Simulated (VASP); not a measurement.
# GaAs (I-4m2) in VASP: single point with r2SCAN

Aim: the single point of GaAs with r2SCAN.

All numbers are computed with VASP 6.6.1; they aren't measurements. Logs are shortened: lines on timing, memory, paths and dates and some standing lists are left out, and cuts for length are marked.

## 1. The cell of the first run

The structure is tetragonal, space group I-4m2 (No. 119). The conventional cell has a = 4.007 Å, b = 4.007 Å, c = 5.922 Å, α = 90.00°, β = 90.00°, γ = 90.00°. Within 3.3 Å of Ga (site symmetry -4m2) lie 4 As at 2.49 Å. As (site symmetry -4m2) has 4 Ga at 2.49 Å within 3.3 Å.

## 2. Single point, r2SCAN (uniaxial z strain +4.5%)

Contents of POSCAR:

```
GaAs
1.0
    0.0000000000      2.8330850947      2.9608572325
    2.8330850947      0.0000000000      2.9608572325
    2.8330850947      2.8330850947      0.0000000000
Ga As
1 1
Direct
    0.0000000000      0.0000000000      0.0000000000
    0.2500000000      0.2500000000      0.2500000000
```

Contents of INCAR.step1:

```
SYSTEM = GaAs
ALGO = Normal
EDIFF = 1E-5
ENCUT = 560
GGA = PE
GGA_COMPAT = .FALSE.
ISMEAR = -1
LASPH = .TRUE.
LCHARG = .FALSE.
LREAL = .FALSE.
LWAVE = .TRUE.
NBANDS = 21
NELM = 120
PREC = Accurate
SIGMA = 0.02
```

Contents of INCAR.step2:

```
SYSTEM = GaAs
ALGO = Normal
EDIFF = 1E-6
ENCUT = 560
GGA_COMPAT = .FALSE.
ISIF = 2
ISMEAR = -1
ISTART = 1
LASPH = .TRUE.
LCHARG = .FALSE.
LMIXTAU = .TRUE.
LREAL = .FALSE.
LWAVE = .FALSE.
METAGGA = R2SCAN
NBANDS = 21
NELM = 120
PREC = Accurate
SIGMA = 0.02
```

Contents of KPOINTS:

```
k-points
0
G
  8 8 8
  0 0 0
```

Potentials or basis: VASP PAW PBE potentials, release 64 (Ga_d, As_d).

The run is started by

```bash
> cat potpaw_PBE.64/Ga_d/POTCAR potpaw_PBE.64/As_d/POTCAR > POTCAR
> cp INCAR.step1 INCAR
> mpirun -np 1 vasp_std > vasp.out
> cp INCAR.step2 INCAR
> mpirun -np 1 vasp_std > vasp.out
```

OUTCAR:

```text
SYSTEM = GaAs
   EDIFF = 1E-6
   ENCUT = 560
   ISIF = 2
   ISMEAR = -1
   ISTART = 1
   LASPH = .TRUE.
   LREAL = .FALSE.
   METAGGA = R2SCAN
   NELM = 120
   PREC = Accurate

 ion  position               nearest neighbor table
   1  0.000  0.000  0.000-   2 2.49   2 2.49   2 2.49   2 2.49
   2  0.250  0.250  0.250-   1 2.49   1 2.49   1 2.49   1 2.49

  LATTYP: Found a body centered tetragonal cell.
 ALAT       =     4.0065873643
 C/A-ratio  =     1.4779945941

  Lattice vectors:

 A1 = (  -2.8330850947,   0.0000000000,   2.9608572325)
 A2 = (   2.8330850947,   0.0000000000,   2.9608572325)
 A3 = (   0.0000000000,   2.8330850947,  -2.9608572325)

Analysis of symmetry for initial positions (statically):
=====================================================================
 Subroutine PRICEL returns:
 Original cell was already a primitive cell.

 Routine SETGRP: Setting up the symmetry group for a
 body centered tetragonal supercell.

 Subroutine GETGRP returns: Found  8 space group operations
 (whereof  8 operations were pure point group operations)
 out of a pool of 16 trial point group operations.

The static configuration has the point symmetry D_2d.

Analysis of symmetry for dynamics (positions and initial velocities):
=====================================================================
 Subroutine PRICEL returns:
 Original cell was already a primitive cell.

 Routine SETGRP: Setting up the symmetry group for a
 body centered tetragonal supercell.

 Subroutine GETGRP returns: Found  8 space group operations
 (whereof  8 operations were pure point group operations)
 out of a pool of 16 trial point group operations.

The dynamic configuration has the point symmetry D_2d.

 Subroutine INISYM returns: Found  8 space group operations
 (whereof  8 operations are pure point group operations),
 and found     1 'primitive' translations

----------------------------------------------------------------------------------------

                                     Primitive cell

  volume of cell :      47.5299

  direct lattice vectors                    reciprocal lattice vectors
     0.000000000  2.833085095  2.960857232    -0.176486051  0.176486051  0.168870013
     2.833085095  0.000000000  2.960857232     0.176486051 -0.176486051  0.168870013
     2.833085095  2.833085095  0.000000000     0.176486051  0.176486051 -0.168870013

  length of vectors
     4.097932003  4.097932003  4.006587364     0.301349853  0.301349853  0.301349853

  position of ions in fractional coordinates (direct lattice)
     0.000000000  0.000000000  0.000000000
     0.250000000  0.250000000  0.250000000

  ion indices of the primitive-cell ions
   primitive index   ion index
                 1           1
                 2           2

----------------------------------------------------------------------------------------

 KPOINTS: k-points

Automatic generation of k-mesh.
 Grid dimensions read from file:
 generate k-points for:    8    8    8

 Generating k-lattice:

  Cartesian coordinates                     Fractional coordinates (reciprocal lattice)
    -0.022060756  0.022060756  0.021108752     0.125000000  0.000000000  0.000000000
     0.022060756 -0.022060756  0.021108752     0.000000000  0.125000000  0.000000000
     0.022060756  0.022060756 -0.021108752    -0.000000000 -0.000000000  0.125000000

  Length of vectors
     0.037668732  0.037668732  0.037668732

  Shift w.r.t. Gamma in fractional coordinates (k-lattice)
     0.000000000  0.000000000  0.000000000

 Subroutine IBZKPT returns following result:
 ===========================================

 Found     59 irreducible k-points:

 Following reciprocal coordinates:
            Coordinates               Weight
  0.000000  0.000000  0.000000      1.000000
  0.125000  0.000000  0.000000      8.000000
  0.250000  0.000000  0.000000      8.000000
  0.375000  0.000000  0.000000      8.000000
  0.500000  0.000000  0.000000      4.000000
  0.125000  0.125000  0.000000      2.000000
[... 16 lines left out ...]
  0.250000  0.000000  0.125000     16.000000
  0.375000  0.000000  0.125000     16.000000
 [... further k-points ...]
   k-points           NKPTS =     59   k-points in BZ     NKDIM =     59   number of bands    NBANDS=     21
   number of dos      NEDOS =    301   number of ions     NIONS =      2
   total plane-waves  NPLWV =  32768
   dimension x,y,z NGX =    32 NGY =   32 NGZ =   32
   dimension x,y,z NGXF=    64 NGYF=   64 NGZF=   64
   ions per type =               1   1
   NGX,Y,Z   is equivalent  to a cutoff of  12.98, 12.98, 13.28 a.u.
   NGXF,Y,Z  is equivalent  to a cutoff of  25.96, 25.96, 26.56 a.u.
 SYSTEM =  GaAs
   PREC   = accura    normal or accurate (medium, high low for compatibility)
   ISTART =      1    job   : 0-new  1-cont  2-samecut
   ICHARG =      0    charge: 1-file 2-atom 10-const
   ISPIN  =      1    spin polarized calculation?
   LNONCOLLINEAR =      F non collinear calculations
   LSORBIT =      F    spin-orbit coupling
   LASPH  =      T    aspherical Exc in radial PAW
   ENCUT  =  560.0 eV  41.16 Ry    6.42 a.u.   7.91  7.91  7.73*2*pi/ulx,y,z
   NELM   =    120;   NELMIN=  2; NELMDL=  0     # of ELM steps
   EDIFF  = 0.1E-05   stopping-criterion for ELM
   LREAL  =      F    real-space projection
   EDIFFG = 0.1E-04   stopping-criterion for IOM
   NSW    =      0    number of steps for IOM
   IBRION =     -1    ionic relax: 0-MD 1-quasi-New 2-CG
   NFREE  =      0    steps in history (QN), initial steepest desc. (CG)
   ISIF   =      2    stress and relaxation
   ISYM   =      2    0-nonsym 1-usesym 2-fastsym
   POTIM  = 0.5000    time-step for ionic-motion
   TEBEG  =    0.0;   TEEND  =   0.0 temperature during run
   PSTRESS=    0.0 pullay stress
   NELECT =      28.0000    total number of electrons
   NUPDOWN=      -1.0000    fix difference up-down
   EMIN   =  10.00;   EMAX   =-10.00  energy-range for DOS
   EFERMI =   0.00;   METHOD = LEGACY
   ISMEAR =    -1;   SIGMA  =   0.02  broadening in eV -4-tet -1-fermi 0-gaus
   EFERMI_NEDOS =   21; number of points for ismear=-14 and -15
   IALGO  =     38    algorithm
   IMIX   =      4    mixing-type and parameters
     AMIX     =   0.40;   BMIX     =  1.00
     AMIX_MAG =   1.60;   BMIX_MAG =  1.00
  volume/ion in A,a.u.               =      23.76       160.37
  Fermi-wavevector in a.u.,A,eV,Ry     =   1.372372  2.593408 25.625290  1.883406
  Thomas-Fermi vector in A             =   2.497985
   LORBIT       =      0    0 simple, 1 ext, 2 COOP (PROOUT), +10 PAW based schemes
   METAGGA = R2SCAN    functional components
   LHFCALC =     F    Hartree Fock is set to
   AEXX    =    0.0000 exact exchange contribution
   IVDW    =     0    specifies the selected vdW correction
   LEPSILON=     F    determine dielectric tensor
   LRPA    =     F    only Hartree local field effects (RPA)
 non-spin polarized calculation
  energy-cutoff  :      560.00
  volume of cell :       47.53
 maximum number of plane-waves:      1448
   NGX = 15   NGY = 15   NGZ = 15

 number of electron      28.0000010 magnetization

 Free energy of the ion-electron system (eV)
  ---------------------------------------------------
  ext. energy  EPLUGINS =         0.00000000
  ---------------------------------------------------
  free energy    TOTEN  =       -27.05148160 eV

  energy without entropy =      -27.05148158  energy(sigma->0) =      -27.05148159

 E-fermi :   2.7935     XC(G=0): -10.5303

 val. band max:        2.5491163842   @ k =   0.0000   0.0000   0.0000
 cond. band min:       3.0240952573   @ k =   0.0000   0.0000   0.0000
 fundamental gap:      0.4749788731
 Fermi energy:         2.7935274075

 k-point     1 :       0.0000    0.0000    0.0000
  band No.  band energies     occupation
      1     -33.3676      2.00000
      2     -33.3676      2.00000
      3     -33.3630      2.00000
      4     -33.3575      2.00000
      5     -33.3520      2.00000
      6     -12.7101      2.00000
[... 13 lines left out ...]
     20      12.5597      0.00000
     21      13.4707      0.00000

 k-point     2 :       0.1250    0.0000    0.0000
  band No.  band energies     occupation
      1     -33.3675      2.00000
      2     -33.3675      2.00000
      3     -33.3629      2.00000
      4     -33.3575      2.00000
      5     -33.3520      2.00000
      6     -12.7162      2.00000
[... 13 lines left out ...]
     20      11.8913      0.00000
     21      12.5226      0.00000

 k-point     3 :       0.2500    0.0000    0.0000
  band No.  band energies     occupation
      1     -33.3674      2.00000
      2     -33.3672      2.00000
      3     -33.3626      2.00000
      4     -33.3574      2.00000
      5     -33.3520      2.00000
      6     -12.7410      2.00000
[... 13 lines left out ...]
     20      12.0909      0.00000
     21      12.1601      0.00000

 k-point     4 :       0.3750    0.0000    0.0000
  band No.  band energies     occupation
      1     -33.3674      2.00000
      2     -33.3670      2.00000
      3     -33.3623      2.00000
      4     -33.3572      2.00000
      5     -33.3519      2.00000
      6     -12.7646      2.00000
[... 13 lines left out ...]
     20      13.0503      0.00000
     21      13.2908      0.00000

 k-point     5 :       0.5000    0.0000    0.0000
  band No.  band energies     occupation
      1     -33.3673      2.00000
      2     -33.3668      2.00000
      3     -33.3622      2.00000
      4     -33.3571      2.00000
      5     -33.3519      2.00000
      6     -12.7739      2.00000
[... 13 lines left out ...]
     20      14.6222      0.00000
     21      14.8375      0.00000

 k-point     6 :       0.1250    0.1250    0.0000
  band No.  band energies     occupation
      1     -33.3674      2.00000
      2     -33.3674      2.00000
      3     -33.3631      2.00000
      4     -33.3576      2.00000
      5     -33.3519      2.00000
      6     -12.7277      2.00000
[... 13 lines left out ...]
     20      11.6654      0.00000
     21      13.7157      0.00000

 k-point     7 :       0.2500    0.1250    0.0000
  band No.  band energies     occupation
      1     -33.3672      2.00000
      2     -33.3671      2.00000
      3     -33.3631      2.00000
      4     -33.3576      2.00000
      5     -33.3518      2.00000
      6     -12.7461      2.00000
[... 13 lines left out ...]
     20      12.9532      0.00000
     21      13.3593      0.00000
[... 291 lines left out ...]
      1     -33.3666      2.00000
      2     -33.3663      2.00000
      3     -33.3630      2.00000
      4     -33.3576      2.00000
      5     -33.3516      2.00000
      6     -12.7941      2.00000
[... 13 lines left out ...]
     20      13.5990      0.00000
     21      16.7527      0.00000

 k-point    21 :       0.5000    0.5000    0.0000
  band No.  band energies     occupation
      1     -33.3661      2.00000
      2     -33.3661      2.00000
      3     -33.3637      2.00000
      4     -33.3579      2.00000
      5     -33.3513      2.00000
      6     -12.8041      2.00000
[... 13 lines left out ...]
     20      15.9876      0.00000
     21      16.4134      0.00000

 k-point    22 :       0.1250    0.0000    0.1250
  band No.  band energies     occupation
      1     -33.3677      2.00000
      2     -33.3674      2.00000
      3     -33.3627      2.00000
      4     -33.3574      2.00000
      5     -33.3520      2.00000
      6     -12.7183      2.00000
[... 13 lines left out ...]
     20      11.8549      0.00000
     21      12.9976      0.00000

 k-point    23 :       0.2500    0.0000    0.1250
  band No.  band energies     occupation
      1     -33.3677      2.00000
      2     -33.3671      2.00000
      3     -33.3624      2.00000
      4     -33.3573      2.00000
      5     -33.3520      2.00000
      6     -12.7409      2.00000
[... 13 lines left out ...]
     20      12.8067      0.00000
     21      13.2138      0.00000

 k-point    24 :       0.3750    0.0000    0.1250
  band No.  band energies     occupation
      1     -33.3676      2.00000
      2     -33.3669      2.00000
      3     -33.3621      2.00000
      4     -33.3572      2.00000
      5     -33.3520      2.00000
      6     -12.7638      2.00000
[... 13 lines left out ...]
     20      13.1159      0.00000
     21      14.0561      0.00000

 [... further k-points ...]
[... 5 lines left out ...]
  --------------------------------------------------------------------------------------
  -------------------------------------------------------------------------------------
  Total       -0.5297531     -0.5297531     -1.4545307      0.0000000      0.0000000      0.0000000
  in kB      -17.8573658    -17.8573658    -49.0305496      0.0000000      0.0000000      0.0000000
  external PRESSURE =     -28.2484271 kB  Pullay stress =       0.0000000 kB

 VOLUME and BASIS-vectors are now :
 -----------------------------------------------------------------------------
  energy-cutoff  :      560.00
  volume of cell :       47.53
      direct lattice vectors                 reciprocal lattice vectors
     0.000000000  2.833085095  2.960857232    -0.176486051  0.176486051  0.168870013
     2.833085095  0.000000000  2.960857232     0.176486051 -0.176486051  0.168870013
     2.833085095  2.833085095  0.000000000     0.176486051  0.176486051 -0.168870013

 POSITION                                       TOTAL-FORCE (eV/Angst)
 -----------------------------------------------------------------------------------
      0.00000      0.00000      0.00000         0.000000      0.000000      0.000000
      1.41654      1.41654      1.48043        -0.000000     -0.000000     -0.000000
 -----------------------------------------------------------------------------------
    total drift:                                0.000001      0.000001     -0.000002

  FREE ENERGIE OF THE ION-ELECTRON SYSTEM (eV)
  ---------------------------------------------------
  free  energy   TOTEN  =       -27.0514815973 eV

  energy  without entropy=      -27.0514815775  energy(sigma->0) =      -27.05148159
```

Wall time 4.8 min (1 thread of AMD EPYC 7R43 (Zen 3), shared host); peak memory 0.19 GiB.

Results:

* Free energy: -27.0515 eV
* Pressure: -2.8 GPa
* Band gap on the k mesh: 0.47 eV

Levels at points of the mesh, in eV from the valence-band top:
```csv
k point,band 12,band 13,band 14,band 15,band 16,band 17
"(0.00, 0.00, 0.00)",-0.27,0.00,0.00,0.47,3.90,3.90
"(0.50, 0.00, 0.00)",-6.62,-1.38,-1.01,1.08,4.78,5.03
"(0.50, 0.50, 0.00)",-7.01,-2.49,-2.49,1.95,2.16,10.33
"(0.50, 0.00, 0.50)",-6.75,-2.79,-2.76,1.67,1.73,10.13
```

Caveat: the cell differs from its parent crystal (uniaxial z strain +4.5%); semilocal functionals underestimate gaps, and a narrow one can read as zero; the PAW data sets were made with another functional, which shifts forces and pressure a little.
